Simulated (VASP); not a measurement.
# Sn (Fd-3m) in VASP: relaxation of volume and atoms at fixed shape with PBE

Aim: the relaxation of volume and atoms at fixed shape of Sn with PBE.

Everything below comes from runs of VASP 6.6.1. Logs are shortened: lines on timing, memory, paths and dates and some standing lists are left out, and cuts for length are marked.

## (1) The cell of the first run

Symmetry: Fd-3m, No. 227, cubic system. The conventional cell has a = 6.467 Å, b = 6.467 Å, c = 6.467 Å, α = 90.00°, β = 90.00°, γ = 90.00°. Sn (site symmetry -43m) has 4 Sn at 2.80 Å within 3.7 Å.

This isn't the form of Sn at room conditions, which is tetragonal (white tin).

## (2) Relaxation of volume and atoms at fixed shape, PBE

Input file INCAR:

```
ALGO = Normal ; EDIFF = 1E-7
EDIFFG = -0.03 ; ENCUT = 500
GGA = PE ; GGA_COMPAT = F
IBRION = 2 ; ISIF = 8
ISMEAR = 1 ; LASPH = T
LCHARG = F ; LREAL = F
LWAVE = F ; NELM = 120
NELMIN = 4 ; NSW = 60
PREC = Accurate ; SIGMA = 0.02
```

Input file KPOINTS:

```
k-points
0
Gamma
  7 7 7
```

Input file POSCAR:

```
Sn
1.0
    0.0000000000      3.2333430000      3.2333430000
    3.2333430000      0.0000000000      3.2333430000
    3.2333430000      3.2333430000      0.0000000000
Sn
2
Direct
    0.0000000000      0.0000000000      0.0000000000
    0.2500000000      0.2500000000      0.2500000000
```

Potentials or basis: VASP PAW PBE potentials, release 64 (Sn_d).

Run with:

```
$ cat potpaw_PBE.64/Sn_d/POTCAR > POTCAR
$ mpirun -np 1 vasp_std > vasp.out
```

OUTCAR:

```text
EDIFF = 1E-7
   EDIFFG = -0.03
   ENCUT = 500
   GGA = PE
   IBRION = 2
   ISIF = 8
   ISMEAR = 1
   LASPH = T
   LREAL = F
   NELM = 120
   NELMIN = 4
   NSW = 60
   PREC = Accurate

 ion  position               nearest neighbor table
   1  0.000  0.000  0.000-   2 2.80   2 2.80   2 2.80   2 2.80
   2  0.250  0.250  0.250-   1 2.80   1 2.80   1 2.80   1 2.80

  LATTYP: Found a face centered cubic cell.
 ALAT       =     6.4666860000

  Lattice vectors:

 A1 = (   0.0000000000,   3.2333430000,   3.2333430000)
 A2 = (   3.2333430000,   0.0000000000,   3.2333430000)
 A3 = (   3.2333430000,   3.2333430000,   0.0000000000)

Analysis of symmetry for initial positions (statically):
=====================================================================
 Subroutine PRICEL returns:
 Original cell was already a primitive cell.

 Routine SETGRP: Setting up the symmetry group for a
 face centered cubic supercell.

 Subroutine GETGRP returns: Found 48 space group operations
 (whereof 24 operations were pure point group operations)
 out of a pool of 48 trial point group operations.

The static configuration has the point symmetry T_d .
 The point group associated with its full space group is O_h .

Analysis of symmetry for dynamics (positions and initial velocities):
=====================================================================
 Subroutine PRICEL returns:
 Original cell was already a primitive cell.

 Routine SETGRP: Setting up the symmetry group for a
 face centered cubic supercell.

 Subroutine GETGRP returns: Found 48 space group operations
 (whereof 24 operations were pure point group operations)
 out of a pool of 48 trial point group operations.

The dynamic configuration has the point symmetry T_d .
 The point group associated with its full space group is O_h .

 Subroutine INISYM returns: Found 48 space group operations
 (whereof 24 operations are pure point group operations),
 and found     1 'primitive' translations

----------------------------------------------------------------------------------------

                                     Primitive cell

  volume of cell :      67.6060

  direct lattice vectors                    reciprocal lattice vectors
     0.000000000  3.233343000  3.233343000    -0.154638713  0.154638713  0.154638713
     3.233343000  0.000000000  3.233343000     0.154638713 -0.154638713  0.154638713
     3.233343000  3.233343000  0.000000000     0.154638713  0.154638713 -0.154638713

  length of vectors
     4.572637522  4.572637522  4.572637522     0.267842108  0.267842108  0.267842108

  position of ions in fractional coordinates (direct lattice)
     0.000000000  0.000000000  0.000000000
     0.250000000  0.250000000  0.250000000

  ion indices of the primitive-cell ions
   primitive index   ion index
                 1           1
                 2           2

----------------------------------------------------------------------------------------

 KPOINTS: k-points

Automatic generation of k-mesh.
 Grid dimensions read from file:
 generate k-points for:    7    7    7

 Generating k-lattice:

  Cartesian coordinates                     Fractional coordinates (reciprocal lattice)
    -0.022091245  0.022091245  0.022091245     0.142857143  0.000000000  0.000000000
     0.022091245 -0.022091245  0.022091245     0.000000000  0.142857143  0.000000000
     0.022091245  0.022091245 -0.022091245     0.000000000  0.000000000  0.142857143

  Length of vectors
     0.038263158  0.038263158  0.038263158

  Shift w.r.t. Gamma in fractional coordinates (k-lattice)
     0.000000000  0.000000000  0.000000000

 Subroutine IBZKPT returns following result:
 ===========================================

 Found     20 irreducible k-points:

 Following reciprocal coordinates:
            Coordinates               Weight
  0.000000  0.000000  0.000000      1.000000
  0.142857  0.000000  0.000000      8.000000
  0.285714  0.000000  0.000000      8.000000
  0.428571  0.000000  0.000000      8.000000
  0.142857  0.142857  0.000000      6.000000
  0.285714  0.142857  0.000000     24.000000
[... 12 lines left out ...]
 -0.428571  0.428571  0.142857     24.000000
 -0.285714  0.428571  0.142857     24.000000
   k-points           NKPTS =     20   k-points in BZ     NKDIM =     20   number of bands    NBANDS=     18
   number of dos      NEDOS =    301   number of ions     NIONS =      2
   total plane-waves  NPLWV =  46656
   dimension x,y,z NGX =    36 NGY =   36 NGZ =   36
   dimension x,y,z NGXF=    72 NGYF=   72 NGZF=   72
   ions per type =               2
   NGX,Y,Z   is equivalent  to a cutoff of  13.09, 13.09, 13.09 a.u.
   NGXF,Y,Z  is equivalent  to a cutoff of  26.18, 26.18, 26.18 a.u.
 SYSTEM =  unknown system
   PREC   = accura    normal or accurate (medium, high low for compatibility)
   ISTART =      0    job   : 0-new  1-cont  2-samecut
   ICHARG =      2    charge: 1-file 2-atom 10-const
   ISPIN  =      1    spin polarized calculation?
   LNONCOLLINEAR =      F non collinear calculations
   LSORBIT =      F    spin-orbit coupling
   LASPH  =      T    aspherical Exc in radial PAW
   ENCUT  =  500.0 eV  36.75 Ry    6.06 a.u.   8.34  8.34  8.34*2*pi/ulx,y,z
   NELM   =    120;   NELMIN=  4; NELMDL= -5     # of ELM steps
   EDIFF  = 0.1E-06   stopping-criterion for ELM
   LREAL  =      F    real-space projection
   EDIFFG = -.3E-01   stopping-criterion for IOM
   NSW    =     60    number of steps for IOM
   IBRION =      2    ionic relax: 0-MD 1-quasi-New 2-CG
   NFREE  =      1    steps in history (QN), initial steepest desc. (CG)
   ISIF   =      8    stress and relaxation
   ISYM   =      2    0-nonsym 1-usesym 2-fastsym
   POTIM  = 0.5000    time-step for ionic-motion
   TEBEG  =    0.0;   TEEND  =   0.0 temperature during run
   PSTRESS=    0.0 pullay stress
   NELECT =      28.0000    total number of electrons
   NUPDOWN=      -1.0000    fix difference up-down
   EMIN   =  10.00;   EMAX   =-10.00  energy-range for DOS
   EFERMI =   0.00;   METHOD = LEGACY
   ISMEAR =     1;   SIGMA  =   0.02  broadening in eV -4-tet -1-fermi 0-gaus
   EFERMI_NEDOS =   21; number of points for ismear=-14 and -15
   IALGO  =     38    algorithm
   IMIX   =      4    mixing-type and parameters
     AMIX     =   0.40;   BMIX     =  1.00
     AMIX_MAG =   1.60;   BMIX_MAG =  1.00
  volume/ion in A,a.u.               =      33.80       228.11
  Fermi-wavevector in a.u.,A,eV,Ry     =   1.220298  2.306028 20.260790  1.489126
  Thomas-Fermi vector in A             =   2.355520
   LORBIT       =      0    0 simple, 1 ext, 2 COOP (PROOUT), +10 PAW based schemes
   GGA     = PE    functional components
   LHFCALC =     F    Hartree Fock is set to
   AEXX    =    0.0000 exact exchange contribution
   IVDW    =     0    specifies the selected vdW correction
   LEPSILON=     F    determine dielectric tensor
   LRPA    =     F    only Hartree local field effects (RPA)
 conjugate gradient relaxation of ions
 non-spin polarized calculation
 Methfessel and Paxton  Order N= 1 SIGMA  =   0.02
  energy-cutoff  :      500.00
  volume of cell :       67.61
 maximum number of plane-waves:      1759
 NGX is ok and might be reduce to    36

--------------------------------------- Ionic step        1  -------------------------------------------

 number of electron      28.0000008 magnetization

 Free energy of the ion-electron system (eV)
  ---------------------------------------------------
  ext. energy  EPLUGINS =         0.00000000
  ---------------------------------------------------
  free energy    TOTEN  =        -7.60971121 eV

  energy without entropy =       -7.60961716  energy(sigma->0) =       -7.60967986

 E-fermi :   5.7982     XC(G=0):  -8.9196

 val. band max:        5.4865496506   @ k =   0.1429   0.0000   0.0000
 cond. band min:       5.8043770666   @ k =   0.4286   0.0000   0.0000
 fundamental gap:      0.3178274160
 Fermi energy:         5.7981757609

 k-point     1 :       0.0000    0.0000    0.0000
  band No.  band energies     occupation
      1     -15.9468      2.00000
      2     -15.9468      2.00000
      3     -15.9468      2.00000
      4     -15.8858      2.00000
      5     -15.8858      2.00000
      6     -15.5680      2.00000
[... 10 lines left out ...]
     17       7.9184      0.00000
     18       7.9184      0.00000
[... 455 lines left out ...]
 POSITION                                       TOTAL-FORCE (eV/Angst)
 -----------------------------------------------------------------------------------
      6.71522      6.71522      6.71522         0.000000      0.000000      0.000000
      1.67880      1.67880      1.67880        -0.000000     -0.000000     -0.000000
 -----------------------------------------------------------------------------------
    total drift:                                0.000000      0.000000      0.000000

  FREE ENERGIE OF THE ION-ELECTRON SYSTEM (eV)
  ---------------------------------------------------
  free  energy   TOTEN  =        -7.6682805758 eV

  energy  without entropy=       -7.6681910897  energy(sigma->0) =       -7.66825075

--------------------------------------- Ionic step        3  -------------------------------------------

 number of electron      28.0000006 magnetization

 Free energy of the ion-electron system (eV)
  ---------------------------------------------------
  ext. energy  EPLUGINS =         0.00000000
  ---------------------------------------------------
  free energy    TOTEN  =        -7.67465087 eV

  energy without entropy =       -7.67455464  energy(sigma->0) =       -7.67461879

 E-fermi :   4.7761     XC(G=0):  -8.5513

 val. band max:        4.6655195439   @ k =   0.1429   0.0000   0.0000
 cond. band min:       4.7823210543   @ k =   0.4286   0.0000   0.0000
 fundamental gap:      0.1168015105
 Fermi energy:         4.7760901948

 k-point     1 :       0.0000    0.0000    0.0000
  band No.  band energies     occupation
      1     -16.6605      2.00000
      2     -16.6605      2.00000
      3     -16.6605      2.00000
      4     -16.6107      2.00000
      5     -16.6107      2.00000
      6     -16.3572      2.00000
[... 10 lines left out ...]
     17       7.0388      0.00000
     18       7.0388      0.00000
[... 419 lines left out ...]
 POSITION                                       TOTAL-FORCE (eV/Angst)
 -----------------------------------------------------------------------------------
      0.00000      0.00000      0.00000        -0.000000     -0.000000     -0.000000
      1.66293      1.66293      1.66293         0.000000      0.000000      0.000000
 -----------------------------------------------------------------------------------
    total drift:                                0.000000      0.000000      0.000000

  FREE ENERGIE OF THE ION-ELECTRON SYSTEM (eV)
  ---------------------------------------------------
  free  energy   TOTEN  =        -7.6746508718 eV

  energy  without entropy=       -7.6745546353  energy(sigma->0) =       -7.67461879

 reached required accuracy - stopping structural energy minimisation
```

Wall time 65 s (1 thread of Intel Xeon (Emerald Rapids), shared host); peak memory 0.21 GiB.

What came out:

| Quantity | Value |
| --- | --- |
| Free energy | -7.6747 eV |
| Relaxed volume | 36.79 Å³/atom |
| Relaxed cell | a = 4.703 Å, b = 4.703 Å, c = 4.703 Å, α = 60.00°, β = 60.00°, γ = 60.00° |
| Space group after relaxing (to 0.1 Å) | Fd-3m (No. 227) |
| Energy gained by relaxing | 32.5 meV/atom |
| Ionic steps | 3 |
| Pressure after relaxing | 0.0 GPa |
| Band gap on the k mesh | zero (bands 14 and 15 overlap by 0.20 eV) |

Step by step:
```tsv
step	energy change (eV)	largest force (eV/Å)	pressure (GPa)	volume (Å³)
1	0.0000	0.0000	3.78	67.61
2	-0.0586	0.0000	-0.94	75.70
3	-0.0649	0.0000	0.02	73.58
```

Final structure:
```
Sn
1.0
     0.00000    3.32586    3.32586
     3.32586    0.00000    3.32586
     3.32586    3.32586    0.00000
Sn
2
Direct
  0.00000 0.00000 0.00000
  0.25000 0.25000 0.25000
```

Caveat: spin-orbit coupling is left out, which moves the levels of the heavy elements. Zero-point motion and thermal expansion aren't in these numbers.

The gap in the log of VASP goes by the Fermi energy; the results here count the filled bands.